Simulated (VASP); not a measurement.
Here is a VASP 6.6.1 calculation.

POSCAR

```
Ga10SiO18
1.0
    0.0000000000      9.2496621800      0.0000000000
   -1.3977182400      0.0000000000      5.7085775500
    6.2279771500     -1.5416103600      0.0067278600
Si Ga O
1 10 18
Direct
    0.1212602600      0.6865387800      0.6919545700
    0.2268331800      0.3289465200      0.3365452200
    0.2960800900      0.2039855700      0.8249579300
    0.0307285200      0.7992672000      0.1786569200
    0.5506340500      0.3187653100      0.3226255500
    0.6381088500      0.1948867400      0.8082706800
    0.3691358200      0.7875805700      0.1875852600
    0.7721223900      0.6777053000      0.6846510300
    0.8874625300      0.3220675500      0.3130051700
    0.9739157700      0.1954358400      0.8163874500
    0.6927598700      0.7978763300      0.1837655500
    0.1658534700      0.7372680100     -0.0043177400
    0.1620818900      0.2592740900      1.0066199100
    0.2398001400      0.4417733200      0.6618172300
    0.0601282500      0.5842986800      0.3669423900
    0.0543168600      0.1139571300      0.3206028500
    0.2391033100      0.8964343800      0.6761695700
    0.5033285400      0.7540657800      0.0234187000
    0.4961217400      0.2459657300      0.9780700300
    0.6300118100      0.4183013700      0.6429433100
    0.3852778300      0.5378964700      0.3222971100
    0.3841552000      0.1042962800      0.3430164400
    0.6407943900      0.9070013200      0.6367915200
    0.8353748900      0.7435992000      0.0128618400
    0.8371871000      0.2586432100      0.9886316600
    0.9557325800      0.4402831300      0.6585678900
    0.7333807700      0.5605152300      0.3421056600
    0.7261525100      0.1159760300      0.3135389800
    0.9623721000      0.8675118100      0.6889339800
```

Contents of INCAR.step1:

```
SYSTEM = Ga10SiO18
  PREC = Accurate
  ENCUT = 580
  ISMEAR = -1
  SIGMA = 0.01
  LREAL = .False.
  LASPH = .True.
  NELM = 120
  NBANDS = 141
  NELECT = 244.0
  GGA = PE
  ALGO = Normal
  EDIFF = 1E-5
  LWAVE = .True.
  LCHARG = .False.
  GGA_COMPAT = .False.
```

Contents of INCAR.step2:

```
SYSTEM = Ga10SiO18
  PREC = Accurate
  ENCUT = 580
  EDIFF = 1E-6
  ISMEAR = -1
  SIGMA = 0.01
  LREAL = .False.
  LASPH = .True.
  NELM = 120
  ALGO = Normal
  ISIF = 2
  LWAVE = .False.
  LCHARG = .False.
  METAGGA = R2SCAN
  LMIXTAU = .True.
  NBANDS = 141
  NELECT = 244.0
  ISTART = 1
  GGA_COMPAT = .False.
```

File KPOINTS:

```
Automatic mesh
0
Gamma
  1 1 1
  0.25 0.25 0.25
```

Potentials or basis: VASP PAW PBE potentials, release 64 (Si, Ga_d, O).

Run with:

```sh
$ cat potpaw_PBE.64/Si/POTCAR potpaw_PBE.64/Ga_d/POTCAR potpaw_PBE.64/O/POTCAR > POTCAR
$ cp INCAR.step1 INCAR
$ mpirun -np 1 vasp_std > vasp.out
$ cp INCAR.step2 INCAR
$ mpirun -np 1 vasp_std > vasp.out
```

(1) Estimate the largest force.

Answers

(1) 0.288 eV/Å.

Caveat: the k points lie up to 1.10 Å⁻¹ apart, too coarse for converged energies, forces and pressures; the cell carries a net charge on a neutralising background, which shifts energy and pressure; the PAW data sets were made with another functional, which shifts forces and pressure a little.

Cost: the r2SCAN single point behind this (29 atoms in its input) took 8.2 min on one MPI rank of Intel Xeon 8259CL. The host was shared with other jobs.
